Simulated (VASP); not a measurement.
# MgO in VASP: single point with PBE+D3(BJ)

Aim: the single point of MgO with PBE+D3(BJ).

Everything below comes from runs of VASP 6.6.1. Logs are shortened: lines on timing, memory, paths and dates and some standing lists are left out, and cuts for length are marked.

## 1. The cell of the first run

The cell holds a slab with vacuum, 4 atoms: a = 3.295 Å, b = 3.295 Å, c = 17.500 Å, α = 90.00°, β = 90.00°, γ = 120.00°.

## 2. Single point, PBE+D3(BJ) (layers slid over each other)

INCAR reads:

```
SYSTEM = MgO
ALGO     = Normal         ! electronic algorithm
DIPOL    = 0.5 0.5 0.374
EDIFF    = 1E-6           ! SCF threshold, eV
ENCUT    = 520            ! plane-wave cutoff, eV
GGA      = PE             ! functional
GGA_COMPAT= .False.      
IDIPOL   = 3            
ISIF     = 2              ! what is computed and relaxed
ISMEAR   = 0              ! smearing method
IVDW     = 12             ! dispersion correction
LASPH    = .True.         ! aspherical terms in the spheres
LCHARG   = .False.        ! write CHGCAR
LDIPOL   = .True.       
LREAL    = .False.        ! projectors in reciprocal space
LWAVE    = .False.        ! write WAVECAR
NBANDS   = 16             ! bands
NELM     = 120            ! most SCF steps
NELMDL   = -8           
PREC     = Accurate       ! precision mode
SIGMA    = 0.05           ! smearing width, eV
```

KPOINTS reads:

```
k-points
0
Gamma
  9 9 1
  0 0 0
```

POSCAR reads:

```
MgO
1.0
    3.2945171183      0.0000000000      0.0000000000
   -1.6472585592      2.8531355176      0.0000000000
    0.0000000000      0.0000000000     17.5000000000
Mg O
2 2
Direct
    0.3333333333      0.6666666667      0.2571428571
    0.3333333333      1.0000000000      0.4914285714
    0.6666666667      0.3333333333      0.2571428571
    0.6666666667      0.6666666667      0.4914285714
```

Potentials or basis: VASP PAW PBE potentials, release 64 (Mg, O).

On the command line:

```console
$ cat potpaw_PBE.64/Mg/POTCAR potpaw_PBE.64/O/POTCAR > POTCAR
$ mpirun -np 1 vasp_std > vasp.out
```

OUTCAR:

```text
SYSTEM = MgO
   EDIFF = 1E-6
   ENCUT = 520
   GGA = PE
   ISIF = 2
   ISMEAR = 0
   IVDW = 12
   LASPH = .True.
   LREAL = .False.
   NELM = 120
   NELMDL = -8
   PREC = Accurate
 IVDW          = 12

 ion  position               nearest neighbor table
   1  0.333  0.667  0.257-   3 1.90   3 1.90   3 1.90
   2  0.333  0.000  0.491-   4 1.90   4 1.90   4 1.90
   3  0.667  0.333  0.257-   1 1.90   1 1.90   1 1.90
   4  0.667  0.667  0.491-   2 1.90   2 1.90   2 1.90

  LATTYP: Found a hexagonal cell.
 ALAT       =     3.2945171183
 C/A-ratio  =     5.3118558416

  Lattice vectors:

 A1 = (   3.2945171183,   0.0000000000,   0.0000000000)
 A2 = (  -1.6472585592,   2.8531355176,   0.0000000000)
 A3 = (   0.0000000000,   0.0000000000,  17.5000000000)

Analysis of symmetry for initial positions (statically):
=====================================================================
 Subroutine PRICEL returns:
 Original cell was already a primitive cell.

 Routine SETGRP: Setting up the symmetry group for a
 hexagonal supercell.

 Subroutine GETGRP returns: Found  2 space group operations
 (whereof  1 operations were pure point group operations)
 out of a pool of 24 trial point group operations.

The static configuration has the point symmetry C_1 .
 The point group associated with its full space group is C_2 .

Analysis of symmetry for dynamics (positions and initial velocities):
=====================================================================
 Subroutine PRICEL returns:
 Original cell was already a primitive cell.

 Routine SETGRP: Setting up the symmetry group for a
 hexagonal supercell.

 Subroutine GETGRP returns: Found  2 space group operations
 (whereof  1 operations were pure point group operations)
 out of a pool of 24 trial point group operations.

The dynamic configuration has the point symmetry C_1 .
 The point group associated with its full space group is C_2 .

 Subroutine INISYM returns: Found  2 space group operations
 (whereof  1 operations are pure point group operations),
 and found     1 'primitive' translations

----------------------------------------------------------------------------------------

                                     Primitive cell

  volume of cell :     164.4948

  direct lattice vectors                    reciprocal lattice vectors
     3.294517118  0.000000000  0.000000000     0.303534620  0.175245794  0.000000000
    -1.647258559  2.853135518  0.000000000     0.000000000  0.350491589  0.000000000
     0.000000000  0.000000000 17.500000000     0.000000000  0.000000000  0.057142857

  length of vectors
     3.294517118  3.294517118 17.500000000     0.350491589  0.350491589  0.057142857

  position of ions in fractional coordinates (direct lattice)
     0.333333333  0.666666667  0.257142857
     0.333333333  0.000000000  0.491428571
     0.666666667  0.333333333  0.257142857
     0.666666667  0.666666667  0.491428571

  ion indices of the primitive-cell ions
   primitive index   ion index
                 1           1
                 2           2
                 3           3
                 4           4

----------------------------------------------------------------------------------------

 KPOINTS: k-points

Automatic generation of k-mesh.
 Grid dimensions read from file:
 generate k-points for:    9    9    1

 Generating k-lattice:

  Cartesian coordinates                     Fractional coordinates (reciprocal lattice)
     0.033726069  0.019471755  0.000000000     0.111111111 -0.000000000  0.000000000
     0.000000000  0.038943510  0.000000000     0.000000000  0.111111111  0.000000000
     0.000000000  0.000000000  0.057142857     0.000000000  0.000000000  1.000000000

  Length of vectors
     0.038943510  0.038943510  0.057142857

  Shift w.r.t. Gamma in fractional coordinates (k-lattice)
     0.000000000  0.000000000  0.000000000

 Subroutine IBZKPT returns following result:
 ===========================================

 Found     25 irreducible k-points:

 Following reciprocal coordinates:
            Coordinates               Weight
  0.000000  0.000000  0.000000      1.000000
  0.111111 -0.000000  0.000000      2.000000
  0.000000  0.111111  0.000000      4.000000
  0.222222 -0.000000  0.000000      2.000000
  0.000000  0.222222  0.000000      4.000000
  0.333333 -0.000000  0.000000      2.000000
[... 16 lines left out ...]
 -0.222222 -0.444444  0.000000      4.000000
  0.444444  0.333333  0.000000      4.000000
   k-points           NKPTS =     25   k-points in BZ     NKDIM =     25   number of bands    NBANDS=     16
   number of dos      NEDOS =    301   number of ions     NIONS =      4
   total plane-waves  NPLWV = 109760
   dimension x,y,z NGX =    28 NGY =   28 NGZ =  140
   dimension x,y,z NGXF=    56 NGYF=   56 NGZF=  280
   ions per type =               2   2
   NGX,Y,Z   is equivalent  to a cutoff of  14.13, 14.13, 13.30 a.u.
   NGXF,Y,Z  is equivalent  to a cutoff of  28.26, 28.26, 26.60 a.u.
 SYSTEM =  MgO
   PREC   = accura    normal or accurate (medium, high low for compatibility)
   ISTART =      0    job   : 0-new  1-cont  2-samecut
   ICHARG =      2    charge: 1-file 2-atom 10-const
   ISPIN  =      1    spin polarized calculation?
   LNONCOLLINEAR =      F non collinear calculations
   LSORBIT =      F    spin-orbit coupling
   LASPH  =      T    aspherical Exc in radial PAW
   ENCUT  =  520.0 eV  38.22 Ry    6.18 a.u.   6.13  6.13 32.54*2*pi/ulx,y,z
   NELM   =    120;   NELMIN=  2; NELMDL= -8     # of ELM steps
   EDIFF  = 0.1E-05   stopping-criterion for ELM
   LREAL  =      F    real-space projection
   EDIFFG = 0.1E-04   stopping-criterion for IOM
   NSW    =      0    number of steps for IOM
   IBRION =     -1    ionic relax: 0-MD 1-quasi-New 2-CG
   NFREE  =      0    steps in history (QN), initial steepest desc. (CG)
   ISIF   =      2    stress and relaxation
   ISYM   =      2    0-nonsym 1-usesym 2-fastsym
   POTIM  = 0.5000    time-step for ionic-motion
   TEBEG  =    0.0;   TEEND  =   0.0 temperature during run
   PSTRESS=    0.0 pullay stress
   NELECT =      16.0000    total number of electrons
   NUPDOWN=      -1.0000    fix difference up-down
   EMIN   =  10.00;   EMAX   =-10.00  energy-range for DOS
   EFERMI =   0.00;   METHOD = LEGACY
   ISMEAR =     0;   SIGMA  =   0.05  broadening in eV -4-tet -1-fermi 0-gaus
   EFERMI_NEDOS =   21; number of points for ismear=-14 and -15
   IALGO  =     38    algorithm
   IMIX   =      4    mixing-type and parameters
     AMIX     =   0.40;   BMIX     =  1.00
     AMIX_MAG =   1.60;   BMIX_MAG =  1.00
  volume/ion in A,a.u.               =      41.12       277.52
  Fermi-wavevector in a.u.,A,eV,Ry     =   0.752889  1.422753  7.712344  0.566841
  Thomas-Fermi vector in A             =   1.850203
   LORBIT       =      0    0 simple, 1 ext, 2 COOP (PROOUT), +10 PAW based schemes
   GGA     = PE    functional components
   LHFCALC =     F    Hartree Fock is set to
   AEXX    =    0.0000 exact exchange contribution
   IVDW    =    12    specifies the selected vdW correction
   LEPSILON=     F    determine dielectric tensor
   LRPA    =     F    only Hartree local field effects (RPA)
 non-spin polarized calculation
 Gauss-broadening in eV      SIGMA  =   0.05
  energy-cutoff  :      520.00
  volume of cell :      164.49
 maximum number of plane-waves:      4470
 NGX is ok and might be reduce to    28
   NGX = 13   NGY = 13   NGZ = 65

 dipolmoment           0.000000      0.000000     -0.000008 electrons x Angstroem

 number of electron      15.9999998 magnetization

 dipolmoment           0.000000      0.000000      0.000001 electrons x Angstroem

 Free energy of the ion-electron system (eV)
  ---------------------------------------------------
  ext. energy  EPLUGINS =         0.00000000
  ---------------------------------------------------
  free energy    TOTEN  =       -21.97792388 eV

  energy without entropy =      -21.97792388  energy(sigma->0) =      -21.97792388

 E-fermi :  -3.3168     XC(G=0):  -3.8340

 val. band max:       -3.6136189119   @ k =   0.3333   0.3333   0.0000
 cond. band min:      -0.6566876128   @ k =   0.0000   0.0000   0.0000
 fundamental gap:      2.9569312990
 Fermi energy:        -3.3167964599

 k-point     1 :       0.0000    0.0000    0.0000
  band No.  band energies     occupation
      1     -19.0197      2.00000
      2     -19.0041      2.00000
      3      -4.8692      2.00000
      4      -4.3935      2.00000
      5      -3.9941      2.00000
      6      -3.9914      2.00000
[... 8 lines left out ...]
     15       4.9079      0.00000
     16       7.6478      0.00000

 k-point     2 :       0.1111   -0.0000    0.0000
  band No.  band energies     occupation
      1     -18.9731      2.00000
      2     -18.9583      2.00000
      3      -4.7741      2.00000
      4      -4.3611      2.00000
      5      -4.3268      2.00000
      6      -4.2506      2.00000
[... 8 lines left out ...]
     15       5.1166      0.00000
     16       7.8453      0.00000

 k-point     3 :       0.0000    0.1111    0.0000
  band No.  band energies     occupation
      1     -18.9731      2.00000
      2     -18.9584      2.00000
      3      -4.7739      2.00000
      4      -4.3670      2.00000
      5      -4.3179      2.00000
      6      -4.2500      2.00000
[... 8 lines left out ...]
     15       5.1185      0.00000
     16       7.8501      0.00000

 k-point     4 :       0.2222   -0.0000    0.0000
  band No.  band energies     occupation
      1     -18.8530      2.00000
      2     -18.8401      2.00000
      3      -5.0243      2.00000
      4      -4.9495      2.00000
      5      -4.4834      2.00000
      6      -4.1075      2.00000
[... 8 lines left out ...]
     15       5.6986      0.00000
     16       7.8759      0.00000

 k-point     5 :       0.0000    0.2222    0.0000
  band No.  band energies     occupation
      1     -18.8528      2.00000
      2     -18.8405      2.00000
      3      -5.0138      2.00000
      4      -4.9579      2.00000
      5      -4.4781      2.00000
      6      -4.1100      2.00000
[... 8 lines left out ...]
     15       5.7137      0.00000
     16       7.8610      0.00000

 k-point     6 :       0.3333   -0.0000    0.0000
  band No.  band energies     occupation
      1     -18.7120      2.00000
      2     -18.7015      2.00000
      3      -5.6310      2.00000
      4      -5.5502      2.00000
      5      -4.1657      2.00000
      6      -4.1584      2.00000
[... 8 lines left out ...]
     15       6.1872      0.00000
     16       6.8863      0.00000
[... 267 lines left out ...]
 k-point    21 :      -0.2222    0.4444    0.0000
  band No.  band energies     occupation
      1     -18.6488      2.00000
      2     -18.6418      2.00000
      3      -5.5960      2.00000
      4      -5.5454      2.00000
      5      -4.5504      2.00000
      6      -4.5241      2.00000
[... 8 lines left out ...]
     15       6.2433      0.00000
     16       6.9371      0.00000

 k-point    22 :       0.3333    0.2222    0.0000
  band No.  band energies     occupation
      1     -18.5771      2.00000
      2     -18.5701      2.00000
      3      -5.6876      2.00000
      4      -5.6184      2.00000
      5      -4.8114      2.00000
      6      -4.7899      2.00000
[... 8 lines left out ...]
     15       6.4918      0.00000
     16       6.7423      0.00000

 k-point    23 :      -0.2222   -0.4444    0.0000
  band No.  band energies     occupation
      1     -18.5761      2.00000
      2     -18.5712      2.00000
      3      -5.6702      2.00000
      4      -5.6304      2.00000
      5      -4.8202      2.00000
      6      -4.7853      2.00000
[... 8 lines left out ...]
     15       6.3998      0.00000
     16       6.6335      0.00000

 k-point    24 :       0.4444    0.3333    0.0000
  band No.  band energies     occupation
      1     -18.5765      2.00000
      2     -18.5708      2.00000
      3      -5.6723      2.00000
      4      -5.6312      2.00000
      5      -4.8137      2.00000
      6      -4.7893      2.00000
[... 8 lines left out ...]
     15       6.3823      0.00000
     16       6.8343      0.00000

 [... further k-points ...]

------------------------ aborting loop because EDIFF is reached ----------------------------------------

 vacuum level on the upper side and lower side of the slab       (xc-potential included)        -0.019        -0.016

 Edisp (eV)   -0.42339

 E8    (eV) :    -0.1708

  FORCE on cell =-STRESS in cart. coord.  units (eV):
  Direction    XX          YY          ZZ          XY          YZ          ZX
  --------------------------------------------------------------------------------------
  -------------------------------------------------------------------------------------
  Total      -0.17753    -0.11555    -0.41479    -0.05368     0.11263    -0.06503
  in kB      -1.72916    -1.12547    -4.04008    -0.52281     1.09702    -0.63337
  external pressure =       -2.30 kB  Pullay stress =        0.00 kB

 VOLUME and BASIS-vectors are now :
 -----------------------------------------------------------------------------
  energy-cutoff  :      520.00
  volume of cell :      164.49
      direct lattice vectors                 reciprocal lattice vectors
     3.294517118  0.000000000  0.000000000     0.303534620  0.175245794  0.000000000
    -1.647258559  2.853135518  0.000000000     0.000000000  0.350491589  0.000000000
     0.000000000  0.000000000 17.500000000     0.000000000  0.000000000  0.057142857

 POSITION                                       TOTAL-FORCE (eV/Angst)
 -----------------------------------------------------------------------------------
     -0.00000      1.90209      4.50000         0.016415     -0.008673      0.089366
      1.09817      0.00000      8.60000         0.000697      0.018552     -0.089366
      1.64726      0.95105      4.50000        -0.000570     -0.018772     -0.000292
      1.09817      1.90209      8.60000        -0.016542      0.008892      0.000292
 -----------------------------------------------------------------------------------
    total drift:                               -0.000091     -0.000045      0.000055

  FREE ENERGIE OF THE ION-ELECTRON SYSTEM (eV)
  ---------------------------------------------------
  free  energy   TOTEN  =       -22.4013145704 eV

  energy  without entropy=      -22.4013145704  energy(sigma->0) =      -22.40131457

 vacuum level on the upper side and lower side of the slab         1.828         1.832
```

It took 2.7 min on 1 thread of Intel Xeon 8481C, shared host; peak memory 0.34 GiB.

Results:

```
Free energy                : -22.4013 eV
Largest force              : 0.091 eV/Å
Band gap on the k mesh     : 2.96 eV (least direct gap 3.33 eV)
Dispersion energy per atom : -0.106 eV
```

Forces in eV/Å, atoms in the order of the input:
```
Mg   0.016 -0.009  0.089
Mg   0.001  0.019 -0.089
O   -0.001 -0.019  0.000
O   -0.017  0.009  0.000
```

Levels at points of the mesh, in eV from the valence-band top:
```
           k point  band 6  band 7  band 8  band 9  band 10  band 11
(0.00, 0.00, 0.00)   -0.38   -0.38   -0.37    2.96     4.03     5.09
```

Caveat: the cell differs from its parent crystal (layers slid over each other).
